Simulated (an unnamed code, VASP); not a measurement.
One calculation of WSeS, two programs

```
CELL_PARAMETERS angstrom
3.18134 0.00000 0.00000
-1.59067 2.75512 0.00000
0.00000 0.00000 24.52000
ATOMIC_POSITIONS crystal
S 0.33333 0.66667 0.55419
W 0.66667 0.33333 0.61684
Se 0.33333 0.66667 0.68668
```

Alike in both runs: task single point; functional PBEsol; dispersion D3(BJ); k mesh 12 × 12 × 1; occupations gaussian, width 0.04 eV; no spin polarisation.

|  | VASP | unnamed code |
| --- | --- | --- |
| version | VASP 6.6.1 | unnamed code |
| potentials or method | VASP PAW PBE potentials, release 64 (S, W_sv, Se), cutoff 400 eV | scalar-relativistic, plane waves, PAW |
| valence electrons in the cell | 26 | 36 |

```csv
,VASP,unnamed code,unnamed code less VASP
gap on the k mesh at the Fermi level (eV),1.80,1.80,-0.001
least direct gap on the mesh (eV),1.94,1.94,+0.001
rms of the force components (eV/Å),0.043,0.031,-0.0113
```

VASP's potentials were made for PBE, not for PBEsol, and the unnamed code warns of the same on its side. Atom by atom the forces differ by 0.027 eV/Å (rms over components). VASP's potentials hold 26 valence electrons a cell and the unnamed code's 36, so a difference there can come from the potentials and not from the codes. The unnamed code's warnings: xc potential rough in thin density.

Spin-orbit coupling is off throughout.

Time and hardware:

|  | VASP | unnamed code |
| --- | --- | --- |
| wall time | not given | 7 s |
| run on | 1 core | 2 threads |
| processor | Intel Xeon 8259CL | Arm Neoverse V1 |
| launch command | `mpirun -np 1 vasp_std > vasp.out` | `dft run input.yaml --threads 2 --pin off --max-ram 5120MiB --backend cpu --events-out ev --progress --plain --runs-dir out` |

Each time is that of a single run on a shared host, so it is rough. A run may also have computed things that aren't shown. The unnamed code was a development build.
